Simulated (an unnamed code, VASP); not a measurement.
One calculation of BiS, two programs

The input INCAR:

```
SYSTEM = BiS
PREC = Accurate
ENCUT = 600
EDIFF = 1E-7
ISMEAR = 0
SIGMA = 0.1
LREAL = .FALSE.
LASPH = .TRUE.
NELM = 100
ALGO = Normal
ISIF = 3
LWAVE = .FALSE.
LCHARG = .FALSE.
GGA = PE
IBRION = 2
NSW = 90
EDIFFG = -0.04
```

Contents of KPOINTS:

```
Automatic mesh
0
G
  4 4 4
  0 0 0
```

Contents of POSCAR:

```
BiS
1.0
    2.5016448889     -6.6006238453      0.0000000000
    2.5016448889      6.6006238453      0.0000000000
    0.0000000000      0.0000000000      4.9694837657
Bi S
2 2
Direct
    0.8540000000      0.1460000000      0.7500000000
    0.1460000000      0.8540000000      0.2500000000
    0.5500000000      0.4500000000      0.7500000000
    0.4500000000      0.5500000000      0.2500000000
```

Input for the unnamed code:

```yaml
crystal:
  lattice:
    - [2.5016448889, -6.6006238453, 0.0]
    - [2.5016448889, 6.6006238453, 0.0]
    - [0.0, 0.0, 4.9694837657]
  atoms:
    - { symbol: Bi, position: [0.854, 0.146, 0.75] }
    - { symbol: Bi, position: [0.146, 0.854, 0.25] }
    - { symbol: S, position: [0.55, 0.45, 0.75] }
    - { symbol: S, position: [0.45, 0.55, 0.25] }
basis:
  ecutwfc: 420
kpoints:
  mp_grid: { grid: [4, 4, 4] }
hamiltonian:
  xc: pbe
scf:
  occupations: { method: gaussian, width: 0.1 }
  lower_state_search: "off"
output:
  forces: true
  stress: true
  eigenvalues: true
relax:
  adjacent_minimum: "off"
  f_tol: 0.04
  max_steps: 70
  cell: { stress_tol: 0.4 }
```

Alike in both runs: task relaxation of cell and atoms; functional PBE; k mesh 4 × 4 × 4; occupations gaussian, width 0.1 eV; no spin polarisation.

|  | VASP | unnamed code |
| --- | --- | --- |
| version | VASP 6.6.1 | unnamed code |
| potentials or method | VASP PAW PBE potentials, release 64 (Bi_d, S), cutoff 600 eV | scalar-relativistic, plane waves, PAW |
| valence electrons in the cell | 42 | 42 |

```csv
,VASP,unnamed code,unnamed code less VASP
"gap on the k mesh at the Fermi level, each at its own relaxed structure (eV)",none,none,-
relaxed volume (Å³/atom),26.40,26.04,-0.362
relaxed cell length with the largest relative difference (Å),3.796,4.321,+0.5251
```

A gap of «none» marks a metal or a gap that the smearing closes. One of these differences is far larger than is usual between the two programs; its cause wasn't traced.

Spin-orbit coupling is off throughout. Noted on VASP's run: the volume moved by over 15 %.

Cost of the runs:

- unnamed code: 78 s of wall time on 1 thread of an Intel Xeon Platinum 8259CL (Skylake/Cascade Lake), started by `dft run input.yaml --threads 1 --pin off --max-ram 2560MiB --backend cpu --events-out ev --progress --plain --runs-dir out`.

Each run was timed once on a shared host, so it is rough. The unnamed code's time covers its whole relaxation, of 11 steps. The unnamed code was a development build. These times show the scale of the cost.
